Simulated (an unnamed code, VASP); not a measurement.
One calculation of SiO2, two programs

The input POSCAR:

```
SiO2
1.0
   -3.5951982869      3.5951982869      6.0626238898
    3.5951982869     -3.5951982869      6.0626238898
    3.5951982869      3.5951982869     -6.0626238898
Si O
5 10
Direct
    0.0000000000      0.0000000000      0.0000000000
    0.7878415122      0.9937289942      0.2058874819
    0.0062710058      0.2121584878      0.7941125181
    0.4180459697      0.2121584878      0.2058874819
    0.7878415122      0.5819540303      0.7941125181
    0.2607671545      0.0790064752      0.1817606793
    0.9209935248      0.1027542041      0.1817606793
    0.9209935248      0.7392328455      0.8182393207
    0.8972457959      0.0790064752      0.8182393207
    0.7335628256      0.7335628256      0.0000000000
    0.2664371744      0.2664371744      0.0000000000
    0.5665608491      0.0665608491      0.1331216983
    0.9334391509      0.0665608491      0.5000000000
    0.5665608491      0.4334391509      0.5000000000
    0.9334391509      0.4334391509      0.8668783017
```

Contents of INCAR.step1:

```
ALGO = Normal
EDIFF = 1E-4
ENCUT = 520
GGA = PE
ISMEAR = 0
KPAR = 4
LASPH = True
LCHARG = False
LREAL = Auto
LWAVE = True
NBANDS = 53
NELM = 100
PREC = Accurate
SIGMA = 0.01
```

The input INCAR.step2:

```
ALGO = Normal
EDIFF = 1E-7
ENCUT = 520
ISIF = 2
ISMEAR = 0
ISTART = 1
KPAR = 4
LASPH = True
LCHARG = False
LMIXTAU = True
LREAL = Auto
LWAVE = False
METAGGA = R2SCAN
NBANDS = 53
NELM = 100
PREC = Accurate
SIGMA = 0.01
```

The input KPOINTS:

```
k-points
0
Gamma
  6 6 6
```

Input for the unnamed code:

```yaml
crystal:
  lattice:
    - [-3.5951982869, 3.5951982869, 6.0626238898]
    - [3.5951982869, -3.5951982869, 6.0626238898]
    - [3.5951982869, 3.5951982869, -6.0626238898]
  atoms:
    - { symbol: Si, position: [0.0, 0.0, 0.0] }
    - { symbol: Si, position: [0.7878415122, 0.9937289942, 0.2058874819] }
    - { symbol: Si, position: [0.0062710058, 0.2121584878, 0.7941125181] }
    - { symbol: Si, position: [0.4180459697, 0.2121584878, 0.2058874819] }
    - { symbol: Si, position: [0.7878415122, 0.5819540303, 0.7941125181] }
    - { symbol: O, position: [0.2607671545, 0.0790064752, 0.1817606793] }
    - { symbol: O, position: [0.9209935248, 0.1027542041, 0.1817606793] }
    - { symbol: O, position: [0.9209935248, 0.7392328455, 0.8182393207] }
    - { symbol: O, position: [0.8972457959, 0.0790064752, 0.8182393207] }
    - { symbol: O, position: [0.7335628256, 0.7335628256, 0.0] }
    - { symbol: O, position: [0.2664371744, 0.2664371744, 0.0] }
    - { symbol: O, position: [0.5665608491, 0.0665608491, 0.1331216983] }
    - { symbol: O, position: [0.9334391509, 0.0665608491, 0.5] }
    - { symbol: O, position: [0.5665608491, 0.4334391509, 0.5] }
    - { symbol: O, position: [0.9334391509, 0.4334391509, 0.8668783017] }
kpoints:
  mp_grid: { grid: [6, 6, 6] }
  band_path:
    path:
      - [0.0, 0.0, 0.0]
      - [0.0, 0.0, 0.5]
      - [0.25, 0.25, 0.25]
      - [0.0, 0.5, 0.0]
      - [0.5, 0.5, -0.5]
      - [0.3379152979, 0.6620847021, -0.3379152979]
      - [-0.3379152979, 0.3379152979, 0.3379152979]
      - [-0.1758305957, 0.1758305957, 0.5]
      - [0.5, 0.5, -0.1758305957]
    npoints: 1
hamiltonian:
  xc: r2scan
scf:
  occupations: { method: fixed }
  n_extra_bands: 7
output:
  forces: true
  stress: true
  eigenvalues: true
  write_density: true
  write_potential: true
  elf: true
  volumetric_format: npy
```

Alike in both runs: task single point; functional r2SCAN; k mesh 6 × 6 × 6; no spin polarisation.

```csv
,VASP,unnamed code
version,VASP 6.6.1,unnamed code
potentials or method,"VASP PAW PBE potentials, release 64 (Si, O)","plane waves, PAW"
plane-wave cutoff (eV),520,500
occupations,"gaussian, width 0.01 eV",fixed
valence electrons in the cell,80,80
```

```csv
,VASP,unnamed code,unnamed code less VASP
gap on the k mesh at the Fermi level (eV),6.57,6.57,-0.002
pressure (GPa),0.2,0.0,-0.17
rms of the force components (eV/Å),0.013,0.001,-0.0127
```

VASP's potentials were made for PBE, not for r2SCAN. Atom by atom the forces differ by 0.013 eV/Å (rms over components). The unnamed code's warnings: xc potential rough in thin density.

Cost of the runs:

- unnamed code: 13 s of wall time on 1 NVIDIA H100 GPU, with 2 threads of an AMD EPYC 7R13 (Zen 3).

Each time is that of a single run on a host shared with other jobs, which can slow it. A run may also have computed things that aren't shown. The unnamed code was a development build. These times show the scale of the cost.
